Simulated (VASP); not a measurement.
# Dy3Br (P6/mmm) in VASP: a series of runs

Dy3Br is run at these levels: PBE; tasks: single point, relaxation of cell and atoms.

All numbers are computed with VASP 6.6.1; they aren't measurements. Logs are shortened: lines on timing, memory, paths and dates and some standing lists are left out, and cuts for length are marked.

## (1) The cell of the first run

It takes space group P6/mmm (No. 191, hexagonal). Conventional cell: a = 5.135 Å, b = 5.135 Å, c = 4.754 Å, α = 90.00°, β = 90.00°, γ = 120.00°. Dy (site symmetry -6m2) has 9 Dy at 2.96 to 3.80 Å and 3 Br at 2.96 Å within 3.9 Å. Dy (site symmetry 6/mmm) has 2 Br at 2.38 Å within 3.1 Å. Within 3.1 Å of Br (site symmetry 6/mmm) lie 8 Dy at 2.38 to 2.96 Å.

The cell was generated, and may not be a known phase.

## (2) Single point, PBE

INCAR

```
PREC = Accurate
ENCUT = 500
EDIFF = 1E-6
ISMEAR = 0
SIGMA = 0.1
LREAL = False
LASPH = True
NELM = 200
ALGO = Normal
ISIF = 2
LWAVE = False
LCHARG = False
GGA = PE
NBANDS = 25
GGA_COMPAT = False
LMAXMIX = 6
```

KPOINTS

```
regular mesh
0
Gamma
  6 6 4
```

POSCAR

```
Dy3Br
1.0
    5.1349090100      0.0000000000      0.0000000000
   -2.5674545000      4.4469616400      0.0000000000
    0.0000000000      0.0000000000      4.7544111300
Dy Br
3 1
Direct
    0.3333333300      0.6666666700      0.0000000000
    0.6666666700      0.3333333300      0.0000000000
    0.0000000000      0.0000000000      0.5000000000
    0.0000000000      0.0000000000      0.0000000000
```

Potentials or basis: VASP PAW PBE potentials, release 64 (Dy_3, Br), 4f in core.

Command:

```
cat potpaw_PBE.64/Dy_3/POTCAR potpaw_PBE.64/Br/POTCAR > POTCAR
mpirun -np 1 vasp_std > vasp.out
```

OUTCAR:

```text
PREC = Accurate
   ENCUT = 500
   EDIFF = 1E-6
   ISMEAR = 0
   LREAL = False
   LASPH = True
   NELM = 200
   ISIF = 2
   GGA = PE

 ion  position               nearest neighbor table
   1  0.333  0.667  0.000-   2 2.96   4 2.96   2 2.96   4 2.96   4 2.96   2 2.96   3 3.80   3 3.80
                             3 3.80   3 3.80   3 3.80   3 3.80
   2  0.667  0.333  0.000-   1 2.96   4 2.96   1 2.96   4 2.96   4 2.96   1 2.96   3 3.80   3 3.80
                             3 3.80   3 3.80   3 3.80   3 3.80
   3  0.000  0.000  0.500-   4 2.38   4 2.38   1 3.80   1 3.80   2 3.80   2 3.80   1 3.80   1 3.80
                             2 3.80   2 3.80   2 3.80   2 3.80   1 3.80   1 3.80
   4  0.000  0.000  0.000-   3 2.38   3 2.38   1 2.96   2 2.96   1 2.96   2 2.96   2 2.96   1 2.96

  LATTYP: Found a hexagonal cell.
 ALAT       =     5.1349090100
 C/A-ratio  =     0.9258997814

  Lattice vectors:

 A1 = (   5.1349090100,   0.0000000000,   0.0000000000)
 A2 = (  -2.5674545000,   4.4469616400,   0.0000000000)
 A3 = (   0.0000000000,   0.0000000000,   4.7544111300)

Analysis of symmetry for initial positions (statically):
=====================================================================
 Subroutine PRICEL returns:
 Original cell was already a primitive cell.

 Routine SETGRP: Setting up the symmetry group for a
 hexagonal supercell.

 Subroutine GETGRP returns: Found 24 space group operations
 (whereof 24 operations were pure point group operations)
 out of a pool of 24 trial point group operations.

The static configuration has the point symmetry D_6h.

Analysis of symmetry for dynamics (positions and initial velocities):
=====================================================================
 Subroutine PRICEL returns:
 Original cell was already a primitive cell.

 Routine SETGRP: Setting up the symmetry group for a
 hexagonal supercell.

 Subroutine GETGRP returns: Found 24 space group operations
 (whereof 24 operations were pure point group operations)
 out of a pool of 24 trial point group operations.

The dynamic configuration has the point symmetry D_6h.

 Subroutine INISYM returns: Found 24 space group operations
 (whereof 24 operations are pure point group operations),
 and found     1 'primitive' translations

----------------------------------------------------------------------------------------

                                     Primitive cell

  volume of cell :     108.5658

  direct lattice vectors                    reciprocal lattice vectors
     5.134909010  0.000000000  0.000000000     0.194745418  0.112436319  0.000000000
    -2.567454500  4.446961640  0.000000000     0.000000000  0.224872639  0.000000000
     0.000000000  0.000000000  4.754411130     0.000000000  0.000000000  0.210330990

  length of vectors
     5.134909010  5.134909000  4.754411130     0.224872639  0.224872639  0.210330990

  position of ions in fractional coordinates (direct lattice)
     0.333333330  0.666666670  0.000000000
     0.666666670  0.333333330  0.000000000
     0.000000000  0.000000000  0.500000000
     0.000000000  0.000000000  0.000000000

  ion indices of the primitive-cell ions
   primitive index   ion index
                 1           1
                 2           2
                 3           3
                 4           4

----------------------------------------------------------------------------------------

 KPOINTS: regular mesh

Automatic generation of k-mesh.
 Grid dimensions read from file:
 generate k-points for:    6    6    4

 Generating k-lattice:

  Cartesian coordinates                     Fractional coordinates (reciprocal lattice)
     0.032457570  0.018739387  0.000000000     0.166666667 -0.000000000  0.000000000
     0.000000000  0.037478773  0.000000000     0.000000000  0.166666667  0.000000000
     0.000000000  0.000000000  0.052582748     0.000000000  0.000000000  0.250000000

  Length of vectors
     0.037478773  0.037478773  0.052582748

  Shift w.r.t. Gamma in fractional coordinates (k-lattice)
     0.000000000  0.000000000  0.000000000

 Subroutine IBZKPT returns following result:
 ===========================================

 Found     21 irreducible k-points:

 Following reciprocal coordinates:
            Coordinates               Weight
  0.000000  0.000000  0.000000      1.000000
  0.166667 -0.000000  0.000000      6.000000
  0.333333 -0.000000  0.000000      6.000000
  0.500000 -0.000000  0.000000      3.000000
  0.166667  0.166667  0.000000      6.000000
  0.333333  0.166667  0.000000     12.000000
[... 13 lines left out ...]
  0.333333  0.166667  0.500000     12.000000
  0.333333  0.333333  0.500000      2.000000
   k-points           NKPTS =     21   k-points in BZ     NKDIM =     21   number of bands    NBANDS=     25
   number of dos      NEDOS =    301   number of ions     NIONS =      4
   total plane-waves  NPLWV =  57600
   dimension x,y,z NGX =    40 NGY =   40 NGZ =   36
   dimension x,y,z NGXF=    80 NGYF=   80 NGZF=   72
   ions per type =               3   1
   NGX,Y,Z   is equivalent  to a cutoff of  12.95, 12.95, 12.59 a.u.
   NGXF,Y,Z  is equivalent  to a cutoff of  25.90, 25.90, 25.18 a.u.
 SYSTEM =  unknown system
   PREC   = accura    normal or accurate (medium, high low for compatibility)
   ISTART =      0    job   : 0-new  1-cont  2-samecut
   ICHARG =      2    charge: 1-file 2-atom 10-const
   ISPIN  =      1    spin polarized calculation?
   LNONCOLLINEAR =      F non collinear calculations
   LSORBIT =      F    spin-orbit coupling
   LASPH  =      T    aspherical Exc in radial PAW
   ENCUT  =  500.0 eV  36.75 Ry    6.06 a.u.   9.36  9.36  8.67*2*pi/ulx,y,z
   NELM   =    200;   NELMIN=  2; NELMDL= -5     # of ELM steps
   EDIFF  = 0.1E-05   stopping-criterion for ELM
   LREAL  =      F    real-space projection
   EDIFFG = 0.1E-04   stopping-criterion for IOM
   NSW    =      0    number of steps for IOM
   IBRION =     -1    ionic relax: 0-MD 1-quasi-New 2-CG
   NFREE  =      0    steps in history (QN), initial steepest desc. (CG)
   ISIF   =      2    stress and relaxation
   ISYM   =      2    0-nonsym 1-usesym 2-fastsym
   POTIM  = 0.5000    time-step for ionic-motion
   TEBEG  =    0.0;   TEEND  =   0.0 temperature during run
   PSTRESS=    0.0 pullay stress
   NELECT =      34.0000    total number of electrons
   NUPDOWN=      -1.0000    fix difference up-down
   EMIN   =  10.00;   EMAX   =-10.00  energy-range for DOS
   EFERMI =   0.00;   METHOD = LEGACY
   ISMEAR =     0;   SIGMA  =   0.10  broadening in eV -4-tet -1-fermi 0-gaus
   EFERMI_NEDOS =   21; number of points for ismear=-14 and -15
   IALGO  =     38    algorithm
   IMIX   =      4    mixing-type and parameters
     AMIX     =   0.40;   BMIX     =  1.00
     AMIX_MAG =   1.60;   BMIX_MAG =  1.00
  volume/ion in A,a.u.               =      27.14       183.16
  Fermi-wavevector in a.u.,A,eV,Ry     =   1.111741  2.100885 16.816358  1.235967
  Thomas-Fermi vector in A             =   2.248307
   LORBIT       =      0    0 simple, 1 ext, 2 COOP (PROOUT), +10 PAW based schemes
   GGA     = PE    functional components
   LHFCALC =     F    Hartree Fock is set to
   AEXX    =    0.0000 exact exchange contribution
   IVDW    =     0    specifies the selected vdW correction
   LEPSILON=     F    determine dielectric tensor
   LRPA    =     F    only Hartree local field effects (RPA)
 non-spin polarized calculation
 Gauss-broadening in eV      SIGMA  =   0.10
  energy-cutoff  :      500.00
  volume of cell :      108.57
 maximum number of plane-waves:      2782
 NGX is ok and might be reduce to    40
   NGX = 19   NGY = 19   NGZ = 17

 number of electron      33.9999997 magnetization

 Free energy of the ion-electron system (eV)
  ---------------------------------------------------
  ext. energy  EPLUGINS =         0.00000000
  ---------------------------------------------------
  free energy    TOTEN  =       -13.03866886 eV

  energy without entropy =      -13.03166932  energy(sigma->0) =      -13.03516909

 E-fermi :   4.0562     XC(G=0): -10.0342

 val. band max:        4.0434997747   @ k =   0.0000   0.0000   0.0000
 cond. band min:       4.1770039369   @ k =   0.1667  -0.0000   0.0000
 fundamental gap:      0.1335041622
 Fermi energy:         4.0561879355

 k-point     1 :       0.0000    0.0000    0.0000
  band No.  band energies     occupation
      1     -20.0267      2.00000
      2     -20.0267      2.00000
      3     -19.8299      2.00000
      4     -19.1632      2.00000
      5     -19.0668      2.00000
      6     -19.0668      2.00000
[... 17 lines left out ...]
     24       6.6295      0.00000
     25       8.5805      0.00000

 k-point     2 :       0.1667   -0.0000    0.0000
  band No.  band energies     occupation
      1     -20.0657      2.00000
      2     -19.9941      2.00000
      3     -19.8211      2.00000
      4     -19.1542      2.00000
      5     -19.0836      2.00000
      6     -19.0209      2.00000
[... 17 lines left out ...]
     24       7.4264      0.00000
     25       7.8116      0.00000

 k-point     3 :       0.3333   -0.0000    0.0000
  band No.  band energies     occupation
      1     -20.1349      2.00000
      2     -19.9324      2.00000
      3     -19.8037      2.00000
      4     -19.1708      2.00000
      5     -19.1256      2.00000
      6     -18.9510      2.00000
[... 17 lines left out ...]
     24       6.8412      0.00000
     25       7.7018      0.00000

 k-point     4 :       0.5000   -0.0000    0.0000
  band No.  band energies     occupation
      1     -20.1663      2.00000
      2     -19.9040      2.00000
      3     -19.7952      2.00000
      4     -19.2294      2.00000
      5     -19.0991      2.00000
      6     -18.9875      2.00000
[... 17 lines left out ...]
     24       7.6212      0.00000
     25       8.0139      0.00000
[... 393 lines left out ...]
 k-point    19 :       0.1667    0.1667    0.5000
  band No.  band energies     occupation
      1     -20.4464      2.00000
      2     -20.0123      2.00000
      3     -19.8954      2.00000
      4     -19.2061      2.00000
      5     -19.0906      2.00000
      6     -18.9686      2.00000
[... 17 lines left out ...]
     24       7.7211      0.00000
     25       8.6887      0.00000

 k-point    20 :       0.3333    0.1667    0.5000
  band No.  band energies     occupation
      1     -20.5694      2.00000
      2     -19.9945      2.00000
      3     -19.6906      2.00000
      4     -19.2623      2.00000
      5     -19.1753      2.00000
      6     -19.0331      2.00000
[... 17 lines left out ...]
     24       7.7137      0.00000
     25       8.8010      0.00000

 k-point    21 :       0.3333    0.3333    0.5000
  band No.  band energies     occupation
      1     -20.6456      2.00000
      2     -19.8697      2.00000
      3     -19.5199      2.00000
      4     -19.5199      2.00000
      5     -19.1144      2.00000
      6     -19.1144      2.00000
[... 17 lines left out ...]
     24       8.6373      0.00000
     25       9.0618      0.00000

------------------------ aborting loop because EDIFF is reached ----------------------------------------

  FORCE on cell =-STRESS in cart. coord.  units (eV):
  Direction    XX          YY          ZZ          XY          YZ          ZX
  --------------------------------------------------------------------------------------
  -------------------------------------------------------------------------------------
  Total        4.3580398      4.3580397     19.0981988      0.0000000      0.0000000      0.0000000
  in kB       64.3145005     64.3145002    281.8448619      0.0000001      0.0000000      0.0000000
  external PRESSURE =     136.8246209 kB  Pullay stress =       0.0000000 kB

 VOLUME and BASIS-vectors are now :
 -----------------------------------------------------------------------------
  energy-cutoff  :      500.00
  volume of cell :      108.57
      direct lattice vectors                 reciprocal lattice vectors
     5.134909010  0.000000000  0.000000000     0.194745418  0.112436319  0.000000000
    -2.567454500  4.446961640  0.000000000     0.000000000  0.224872639  0.000000000
     0.000000000  0.000000000  4.754411130     0.000000000  0.000000000  0.210330990

 POSITION                                       TOTAL-FORCE (eV/Angst)
 -----------------------------------------------------------------------------------
     -0.00000      2.96464      0.00000        -0.000000      0.000000      0.000000
      2.56745      1.48232      0.00000         0.000000      0.000000     -0.000000
      0.00000      0.00000      2.37721         0.000000      0.000000      0.000000
      0.00000      0.00000      0.00000         0.000000      0.000000      0.000000
 -----------------------------------------------------------------------------------
    total drift:                                0.000000     -0.000000     -0.000000

  FREE ENERGIE OF THE ION-ELECTRON SYSTEM (eV)
  ---------------------------------------------------
  free  energy   TOTEN  =       -13.0386688612 eV

  energy  without entropy=      -13.0316693224  energy(sigma->0) =      -13.03516909
```

Wall time 22 s (1 thread of Intel Xeon 6975P-C (Granite Rapids), shared host); peak memory 0.24 GiB.

What came out:

```
Free energy            : -13.0387 eV
Pressure               : 13.7 GPa
Band gap on the k mesh : zero (bands 17 and 18 overlap by 0.98 eV)
```

Caveat: the stress differs along the axes, from 6 to 28 GPa; spin-orbit coupling is left out, which moves the levels of the heavy elements; the 4f electrons are frozen in the core, so they carry no moment and show no levels; the run has no spin polarisation.

## (3) Single point, PBE

This run uses another cell than the first one, of 32.76 Å³/atom.

INCAR

```
PREC     = Accurate       # precision mode
ENCUT    = 500            # plane-wave cutoff, eV
EDIFF    = 1E-6           # SCF threshold, eV
ISMEAR   = 0              # smearing method
SIGMA    = 0.1            # smearing width, eV
LREAL    = F              # projectors in reciprocal space
LASPH    = T              # aspherical terms in the spheres
NELM     = 200            # most SCF steps
ALGO     = Normal         # electronic algorithm
ISIF     = 2              # what is computed and relaxed
LWAVE    = F              # write WAVECAR
LCHARG   = F              # write CHGCAR
GGA      = PE             # functional
NBANDS   = 25             # bands
GGA_COMPAT= F            
LMAXMIX  = 6              # l up to which the mixer works
```

KPOINTS

```
Automatic mesh
0
Gamma
  6 6 4
```

POSCAR

```
Dy3Br
1.0
    5.3709812882     -0.0000000030      0.0000000000
   -2.6854906415      4.6514062404      0.0000000000
    0.0000000000      0.0000000000      5.2448407842
Dy Br
3 1
Direct
    0.3333333333      0.6666666667      0.0000000000
    0.6666666667      0.3333333333      0.0000000000
    0.0000000000      0.0000000000      0.5000000000
    0.0000000000      0.0000000000      0.0000000000
```

Potentials or basis: VASP PAW PBE potentials, release 64 (Dy_3, Br), 4f in core.

Command:

```
cat potpaw_PBE.64/Dy_3/POTCAR potpaw_PBE.64/Br/POTCAR > POTCAR
mpirun -np 1 vasp_std > vasp.out
```

It took 28 s on 1 thread of Intel Xeon 6975P-C (Granite Rapids), shared host; peak memory 0.26 GiB.

It converged, with:

* Free energy: -14.0651 eV
* Pressure: 0.2 GPa
* Band gap on the k mesh: zero (bands 17 and 18 overlap by 0.63 eV)

Stress tensor (GPa, compression positive):
```
0.16 0.00 0.00
0.00 0.16 0.00
0.00 0.00 0.38
```

Levels at points of the mesh, in eV from the Fermi level:
```tsv
k point	band 15	band 16	band 17	band 18	band 19	band 20
(0.00, 0.00, 0.00)	-0.17	0.28	0.28	0.78	0.78	0.89
(0.50, 0.00, 0.00)	-0.78	-0.63	-0.35	-0.15	0.68	1.34
(0.00, 0.00, 0.50)	-1.38	-0.22	-0.22	1.56	1.56	1.73
(0.50, 0.00, 0.50)	-0.74	-0.40	-0.25	0.73	0.96	1.71
```

Caveat: spin-orbit coupling is left out, which moves the levels of the heavy elements; the 4f electrons are frozen in the core, so they carry no moment and show no levels; the run has no spin polarisation. Spin polarisation is off, so any magnetic state and its effect on volume and gap are missing.

## (4) Relaxation of cell and atoms, PBE

INCAR

```
PREC     = Accurate       # precision mode
ENCUT    = 500            # plane-wave cutoff, eV
EDIFF    = 1E-7           # SCF threshold, eV
ISMEAR   = 0              # smearing method
SIGMA    = 0.1            # smearing width, eV
LREAL    = F              # projectors in reciprocal space
LASPH    = T              # aspherical terms in the spheres
NELM     = 200            # most SCF steps
ALGO     = Normal         # electronic algorithm
ISIF     = 3              # what is computed and relaxed
LWAVE    = F              # write WAVECAR
LCHARG   = F              # write CHGCAR
GGA      = PE             # functional
IBRION   = 2              # ionic algorithm
NSW      = 90             # ionic steps
EDIFFG   = -0.04          # ionic threshold
GGA_COMPAT= F            
NELMIN   = 4            
LMAXMIX  = 6              # l up to which the mixer works
```

KPOINTS is that of step 3.

POSCAR

```
Dy3Br
1.0
    5.1349090100      0.0000000000      0.0000000000
   -2.5674545000      4.4469616400      0.0000000000
    0.0000000000      0.0000000000      4.7544111300
Dy Br
3 1
Direct
    0.3333333300      0.6666666700      0.0000000000
    0.6666666700      0.3333333300      0.0000000000
    0.0000000000      0.0000000000      0.5000000000
    0.0000000000      0.0000000000      0.0000000000
```

Command:

```
cat potpaw_PBE.64/Dy_3/POTCAR potpaw_PBE.64/Br/POTCAR > POTCAR
mpirun -np 1 vasp_std > vasp.out
```

Run time: 1.8 min. Hardware: 1 thread of Intel Xeon 6975P-C (Granite Rapids), shared host; peak memory 0.26 GiB.

It converged, with:

```
Free energy                           : -14.0638 eV
Relaxed volume                        : 33.05 Å³/atom
Relaxed cell                          : a = 5.385 Å, b = 5.385 Å, c = 5.264 Å, α = 90.00°, β = 90.00°, γ = 120.00°
Space group after relaxing (to 0.1 Å) : P6/mmm (No. 191)
Energy gained by relaxing             : 256.3 meV/atom
Ionic steps                           : 6
Pressure after relaxing               : -0.1 GPa
Band gap on the k mesh                : zero (bands 17 and 18 overlap by 0.63 eV)
```

Stress tensor (GPa, compression positive):
```
-0.04  0.00  0.00
 0.00 -0.04  0.00
 0.00  0.00 -0.17
```

The path:
| step | energy change (eV) | largest force (eV/Å) | pressure (GPa) | volume (Å³) |
| --- | --- | --- | --- | --- |
| 1 | 0.0000 | 0.0000 | 13.69 | 108.57 |
| 2 | -0.5563 | 0.0000 | -3.06 | 147.99 |
| 3 | -0.9960 | 0.0000 | 0.68 | 127.85 |
| 4 | -0.9962 | 0.0000 | 0.83 | 127.45 |
| 5 | -1.0222 | 0.0000 | 0.17 | 130.61 |
| 6 | -1.0251 | 0.0000 | -0.08 | 132.21 |

Final structure:
```
Dy Br
1.0
     5.38533    0.00000    0.00000
    -2.69266    4.66383    0.00000
     0.00000    0.00000    5.26381
Dy Br
3 1
Direct
  0.33333 0.66667 0.00000
  0.66667 0.33333 0.00000
  0.00000 0.00000 0.50000
  0.00000 0.00000 0.00000
```

Levels at points of the mesh, in eV from the Fermi level:
```csv
k point,band 13,band 14,band 15,band 16,band 17,band 18,band 19,band 20,band 21
"(0.00, 0.00, 0.00)",-5.55,-3.15,-0.17,0.29,0.29,0.78,0.78,0.89,0.89
"(0.50, 0.00, 0.00)",-5.63,-1.57,-0.76,-0.63,-0.34,-0.14,0.67,1.33,1.68
"(0.00, 0.00, 0.50)",-6.73,-1.75,-1.37,-0.21,-0.21,1.54,1.54,1.72,1.93
"(0.50, 0.00, 0.50)",-6.52,-0.96,-0.73,-0.39,-0.25,0.73,0.94,1.70,1.82
```

Caveat: the volume moved by over 15 % at a fixed basis, so the end points are rough; spin-orbit coupling is left out, which moves the levels of the heavy elements; the 4f electrons are frozen in the core, so they carry no moment and show no levels; the run has no spin polarisation.

[end of part 1 of 2]

The gap in the log of VASP goes by the Fermi energy; the results here count the filled bands.